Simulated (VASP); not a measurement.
A run of VASP 6.6.1 is set up as follows.

Contents of INCAR:

```
  ALGO = Normal
  EDIFF = 1E-6
  ENCUT = 600
  GGA = PE
  GGA_COMPAT = F
  ISIF = 2
  ISMEAR = -1
  LASPH = T
  LCHARG = F
  LREAL = F
  LWAVE = F
  NBANDS = 26
  NELM = 120
  PREC = Accurate
  SIGMA = 0.15
```

Contents of KPOINTS:

```
k-points
0
Gamma
  12 12 12
```

File POSCAR:

```
Ga2SbN
1.0
    1.8507666005      1.0685405952      6.7097144643
   -1.8507666005      1.0685405952      6.7097144643
    0.0000000000     -2.1370811898      6.7097144643
Ga Sb N
2 1 1
Direct
    0.0270285522      0.0270285522      0.0270285522
    0.4799232889      0.4799232889      0.4799232889
    0.6190282507      0.6190282507      0.6190282507
    0.1240199082      0.1240199082      0.1240199082
```

Potentials or basis: VASP PAW PBE potentials, release 64 (Ga_d, Sb, N).

Command:

```sh
$ cat potpaw_PBE.64/Ga_d/POTCAR potpaw_PBE.64/Sb/POTCAR potpaw_PBE.64/N/POTCAR > POTCAR
$ mpirun -np 1 vasp_std > vasp.out
```

Task: Predict the largest force.

Result: 0.013 eV/Å.

Task: Predict the band gap on the k mesh.

Result: Zero (bands 18 and 19 overlap by 1.94 eV).

Task: Predict the pressure.

Result: 0.1 GPa.

Forces in eV/Å, atoms in the order of the input:
```
Ga   0.000  0.000  0.001
Ga   0.000  0.000  0.006
Sb   0.000  0.000 -0.013
N    0.000  0.000  0.005
```

Caveat: spin-orbit coupling is left out, which moves the levels of the heavy elements.

The PBE single point behind this (4 atoms in its input) took 29 min of wall time on one MPI rank of virtual AMD Turin. The host was shared, so the time is rough.
